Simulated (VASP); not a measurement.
# BaO (Fm-3m) in VASP: single point with PBEsol

Aim: the single point of BaO with PBEsol.

Program: VASP 6.6.1. These are calculated values, not measurements. Logs are shortened: lines on timing, memory, paths and dates and some standing lists are left out, and cuts for length are marked.

## 1. The cell of the first run

Symmetry: Fm-3m, No. 225, cubic system. The conventional cell has a = 5.490 Å, b = 5.490 Å, c = 5.490 Å, α = 90.00°, β = 90.00°, γ = 90.00°. Within 3.6 Å of Ba (site symmetry m-3m) lie 6 O at 2.75 Å. Within 3.6 Å of O (site symmetry m-3m) lie 6 Ba at 2.75 Å.

## 2. Single point, PBEsol

Input file INCAR:

```
PREC = Accurate
ENCUT = 1340
EDIFF = 1E-6
ISMEAR = 0
SIGMA = 0.01
LREAL = F
LASPH = T
NELM = 120
ALGO = Normal
ISIF = 2
LWAVE = F
LCHARG = F
GGA = PS
NBANDS = 15
GGA_COMPAT = F
```

Input file KPOINTS:

```
regular mesh
0
Gamma
  5 5 5
```

Input file POSCAR:

```
BaO
1.0
    0.0000000000      2.7451084729      2.7451084729
    2.7451084729      0.0000000000      2.7451084729
    2.7451084729      2.7451084729      0.0000000000
Ba O
1 1
Direct
    0.0000000000      0.0000000000      0.0000000000
    0.5000000000      0.5000000000      0.5000000000
```

Potentials or basis: VASP PAW PBE potentials, release 64 (Ba_sv, O_h).

Command:

```bash
cat potpaw_PBE.64/Ba_sv/POTCAR potpaw_PBE.64/O_h/POTCAR > POTCAR
mpirun -np 1 vasp_std > vasp.out
```

OUTCAR:

```text
PREC = Accurate
   ENCUT = 1340
   EDIFF = 1E-6
   ISMEAR = 0
   LREAL = F
   LASPH = T
   NELM = 120
   ISIF = 2
   GGA = PS

 ion  position               nearest neighbor table
   1  0.000  0.000  0.000-   2 2.75   2 2.75   2 2.75   2 2.75   2 2.75   2 2.75
   2  0.500  0.500  0.500-   1 2.75   1 2.75   1 2.75   1 2.75   1 2.75   1 2.75

  LATTYP: Found a face centered cubic cell.
 ALAT       =     5.4902169458

  Lattice vectors:

 A1 = (   0.0000000000,   2.7451084729,   2.7451084729)
 A2 = (   2.7451084729,   0.0000000000,   2.7451084729)
 A3 = (   2.7451084729,   2.7451084729,   0.0000000000)

Analysis of symmetry for initial positions (statically):
=====================================================================
 Subroutine PRICEL returns:
 Original cell was already a primitive cell.

 Routine SETGRP: Setting up the symmetry group for a
 face centered cubic supercell.

 Subroutine GETGRP returns: Found 48 space group operations
 (whereof 48 operations were pure point group operations)
 out of a pool of 48 trial point group operations.

The static configuration has the point symmetry O_h .

Analysis of symmetry for dynamics (positions and initial velocities):
=====================================================================
 Subroutine PRICEL returns:
 Original cell was already a primitive cell.

 Routine SETGRP: Setting up the symmetry group for a
 face centered cubic supercell.

 Subroutine GETGRP returns: Found 48 space group operations
 (whereof 48 operations were pure point group operations)
 out of a pool of 48 trial point group operations.

The dynamic configuration has the point symmetry O_h .

 Subroutine INISYM returns: Found 48 space group operations
 (whereof 48 operations are pure point group operations),
 and found     1 'primitive' translations

----------------------------------------------------------------------------------------

                                     Primitive cell

  volume of cell :      41.3722

  direct lattice vectors                    reciprocal lattice vectors
     0.000000000  2.745108473  2.745108473    -0.182142165  0.182142165  0.182142165
     2.745108473  0.000000000  2.745108473     0.182142165 -0.182142165  0.182142165
     2.745108473  2.745108473  0.000000000     0.182142165  0.182142165 -0.182142165

  length of vectors
     3.882169633  3.882169633  3.882169633     0.315479484  0.315479484  0.315479484

  position of ions in fractional coordinates (direct lattice)
     0.000000000  0.000000000  0.000000000
     0.500000000  0.500000000  0.500000000

  ion indices of the primitive-cell ions
   primitive index   ion index
                 1           1
                 2           2

----------------------------------------------------------------------------------------

 KPOINTS: regular mesh

Automatic generation of k-mesh.
 Grid dimensions read from file:
 generate k-points for:    5    5    5

 Generating k-lattice:

  Cartesian coordinates                     Fractional coordinates (reciprocal lattice)
    -0.036428433  0.036428433  0.036428433     0.200000000  0.000000000  0.000000000
     0.036428433 -0.036428433  0.036428433     0.000000000  0.200000000  0.000000000
     0.036428433  0.036428433 -0.036428433     0.000000000  0.000000000  0.200000000

  Length of vectors
     0.063095897  0.063095897  0.063095897

  Shift w.r.t. Gamma in fractional coordinates (k-lattice)
     0.000000000  0.000000000  0.000000000

 Subroutine IBZKPT returns following result:
 ===========================================

 Found     10 irreducible k-points:

 Following reciprocal coordinates:
            Coordinates               Weight
  0.000000  0.000000  0.000000      1.000000
  0.200000  0.000000  0.000000      8.000000
  0.400000  0.000000  0.000000      8.000000
  0.200000  0.200000  0.000000      6.000000
  0.400000  0.200000  0.000000     24.000000
 -0.400000  0.200000  0.000000     24.000000
 -0.200000  0.200000  0.000000     12.000000
  0.400000  0.400000  0.000000      6.000000
 -0.400000  0.400000  0.000000     12.000000
 -0.400000  0.400000  0.200000     24.000000
   k-points           NKPTS =     10   k-points in BZ     NKDIM =     10   number of bands    NBANDS=     15
   number of dos      NEDOS =    301   number of ions     NIONS =      2
   total plane-waves  NPLWV = 110592
   dimension x,y,z NGX =    48 NGY =   48 NGZ =   48
   dimension x,y,z NGXF=    96 NGYF=   96 NGZF=   96
   ions per type =               1   1
   NGX,Y,Z   is equivalent  to a cutoff of  20.56, 20.56, 20.56 a.u.
   NGXF,Y,Z  is equivalent  to a cutoff of  41.11, 41.11, 41.11 a.u.
 SYSTEM =  unknown system
   PREC   = accura    normal or accurate (medium, high low for compatibility)
   ISTART =      0    job   : 0-new  1-cont  2-samecut
   ICHARG =      2    charge: 1-file 2-atom 10-const
   ISPIN  =      1    spin polarized calculation?
   LNONCOLLINEAR =      F non collinear calculations
   LSORBIT =      F    spin-orbit coupling
   LASPH  =      T    aspherical Exc in radial PAW
   ENCUT  = 1340.0 eV  98.49 Ry    9.92 a.u.  11.59 11.59 11.59*2*pi/ulx,y,z
   NELM   =    120;   NELMIN=  2; NELMDL= -5     # of ELM steps
   EDIFF  = 0.1E-05   stopping-criterion for ELM
   LREAL  =      F    real-space projection
   EDIFFG = 0.1E-04   stopping-criterion for IOM
   NSW    =      0    number of steps for IOM
   IBRION =     -1    ionic relax: 0-MD 1-quasi-New 2-CG
   NFREE  =      0    steps in history (QN), initial steepest desc. (CG)
   ISIF   =      2    stress and relaxation
   ISYM   =      2    0-nonsym 1-usesym 2-fastsym
   POTIM  = 0.5000    time-step for ionic-motion
   TEBEG  =    0.0;   TEEND  =   0.0 temperature during run
   PSTRESS=    0.0 pullay stress
   NELECT =      16.0000    total number of electrons
   NUPDOWN=      -1.0000    fix difference up-down
   EMIN   =  10.00;   EMAX   =-10.00  energy-range for DOS
   EFERMI =   0.00;   METHOD = LEGACY
   ISMEAR =     0;   SIGMA  =   0.01  broadening in eV -4-tet -1-fermi 0-gaus
   EFERMI_NEDOS =   21; number of points for ismear=-14 and -15
   IALGO  =     38    algorithm
   IMIX   =      4    mixing-type and parameters
     AMIX     =   0.40;   BMIX     =  1.00
     AMIX_MAG =   1.60;   BMIX_MAG =  1.00
  volume/ion in A,a.u.               =      20.69       139.60
  Fermi-wavevector in a.u.,A,eV,Ry     =   1.192739  2.253949 19.355997  1.422626
  Thomas-Fermi vector in A             =   2.328770
   LORBIT       =      0    0 simple, 1 ext, 2 COOP (PROOUT), +10 PAW based schemes
   GGA     = PS    functional components
   LHFCALC =     F    Hartree Fock is set to
   AEXX    =    0.0000 exact exchange contribution
   IVDW    =     0    specifies the selected vdW correction
   LEPSILON=     F    determine dielectric tensor
   LRPA    =     F    only Hartree local field effects (RPA)
 non-spin polarized calculation
 Gauss-broadening in eV      SIGMA  =   0.01
  energy-cutoff  :     1340.00
  volume of cell :       41.37
 maximum number of plane-waves:      4645
 NGX is ok and might be reduce to    48

 number of electron      16.0000000 magnetization

 Free energy of the ion-electron system (eV)
  ---------------------------------------------------
  ext. energy  EPLUGINS =         0.00000000
  ---------------------------------------------------
  free energy    TOTEN  =       -12.39869480 eV

  energy without entropy =      -12.39869480  energy(sigma->0) =      -12.39869480

 E-fermi :   2.0622     XC(G=0):  -9.9806

 val. band max:        1.9773252804   @ k =  -0.4000   0.4000   0.0000
 cond. band min:       4.0263430540   @ k =   0.4000   0.4000   0.0000
 fundamental gap:      2.0490177736
 Fermi energy:         2.0621783037

 k-point     1 :       0.0000    0.0000    0.0000
  band No.  band energies     occupation
      1     -23.7685      2.00000
      2     -12.9256      2.00000
      3      -8.2033      2.00000
      4      -8.2033      2.00000
      5      -8.2033      2.00000
      6       1.6576      2.00000
      7       1.6576      2.00000
      8       1.6576      2.00000
      9       5.5585      0.00000
     10       6.6945      0.00000
     11       6.6945      0.00000
     12       6.6945      0.00000
     13       9.0508      0.00000
     14       9.0508      0.00000
     15      11.8497      0.00000

 k-point     2 :       0.2000    0.0000    0.0000
  band No.  band energies     occupation
      1     -23.6705      2.00000
      2     -13.2067      2.00000
      3      -8.2905      2.00000
      4      -8.2490      2.00000
      5      -8.2490      2.00000
      6       0.9061      2.00000
      7       1.1790      2.00000
      8       1.1790      2.00000
      9       6.4168      0.00000
     10       7.1814      0.00000
     11       7.4402      0.00000
     12       7.4402      0.00000
     13      10.0484      0.00000
     14      10.0484      0.00000
     15      14.1300      0.00000

 k-point     3 :       0.4000    0.0000    0.0000
  band No.  band energies     occupation
      1     -23.5036      2.00000
      2     -13.6636      2.00000
      3      -8.4128      2.00000
      4      -8.3196      2.00000
      5      -8.3196      2.00000
      6       0.0426      2.00000
      7       0.5474      2.00000
      8       0.5474      2.00000
      9       6.8207      0.00000
     10       8.9796      0.00000
     11       8.9796      0.00000
     12       9.7482      0.00000
     13      12.0942      0.00000
     14      12.0942      0.00000
     15      16.0919      0.00000
[... 91 lines left out ...]
 k-point     9 :      -0.4000    0.4000    0.0000
  band No.  band energies     occupation
      1     -23.3958      2.00000
      2     -13.2907      2.00000
      3      -9.6748      2.00000
      4      -8.7565      2.00000
      5      -8.7315      2.00000
      6       1.2859      2.00000
      7       1.4423      2.00000
      8       1.9773      2.00000
      9       4.8676      0.00000
     10       8.8768      0.00000
     11       9.1591      0.00000
     12      11.2042      0.00000
     13      11.5765      0.00000
     14      14.1587      0.00000
     15      14.7124      0.00000

 k-point    10 :      -0.4000    0.4000    0.2000
  band No.  band energies     occupation
      1     -23.4132      2.00000
      2     -13.4032      2.00000
      3      -9.2392      2.00000
      4      -9.1561      2.00000
      5      -8.3204      2.00000
      6       0.6528      2.00000
      7       1.4462      2.00000
      8       1.7655      2.00000
      9       5.8546      0.00000
     10       7.7198      0.00000
     11       9.2074      0.00000
     12      11.0882      0.00000
     13      11.8282      0.00000
     14      13.9221      0.00000
     15      15.0596      0.00000

------------------------ aborting loop because EDIFF is reached ----------------------------------------

  FORCE on cell =-STRESS in cart. coord.  units (eV):
  Direction    XX          YY          ZZ          XY          YZ          ZX
  --------------------------------------------------------------------------------------
  -------------------------------------------------------------------------------------
  Total        0.4750123      0.4750123      0.4750123      0.0000000     -0.0000000      0.0000000
  in kB       18.3953017     18.3953017     18.3953017      0.0000000     -0.0000000      0.0000000
  external PRESSURE =      18.3953017 kB  Pullay stress =       0.0000000 kB

 VOLUME and BASIS-vectors are now :
 -----------------------------------------------------------------------------
  energy-cutoff  :     1340.00
  volume of cell :       41.37
      direct lattice vectors                 reciprocal lattice vectors
     0.000000000  2.745108473  2.745108473    -0.182142165  0.182142165  0.182142165
     2.745108473  0.000000000  2.745108473     0.182142165 -0.182142165  0.182142165
     2.745108473  2.745108473  0.000000000     0.182142165  0.182142165 -0.182142165

 POSITION                                       TOTAL-FORCE (eV/Angst)
 -----------------------------------------------------------------------------------
      0.00000      0.00000      0.00000        -0.000000     -0.000000     -0.000000
      2.74511      2.74511      2.74511         0.000000      0.000000      0.000000
 -----------------------------------------------------------------------------------
    total drift:                               -0.000000     -0.000000     -0.000000

  FREE ENERGIE OF THE ION-ELECTRON SYSTEM (eV)
  ---------------------------------------------------
  free  energy   TOTEN  =       -12.3986948000 eV

  energy  without entropy=      -12.3986948000  energy(sigma->0) =      -12.39869480
```

It took 43 s on 1 thread of Intel Xeon Platinum 8259CL at 2.50GHz (Skylake/Cascade Lake), shared host; peak memory 0.33 GiB.

Results:

```
Free energy            : -12.3987 eV
Pressure               : 1.8 GPa
Band gap on the k mesh : 2.05 eV (least direct gap 2.20 eV)
```

Caveat: the PAW data sets were made with another functional, which shifts forces and pressure a little; spin-orbit coupling is left out, which moves the levels of the heavy elements; an odd mesh through Γ misses points on the zone boundary, where band edges can lie.
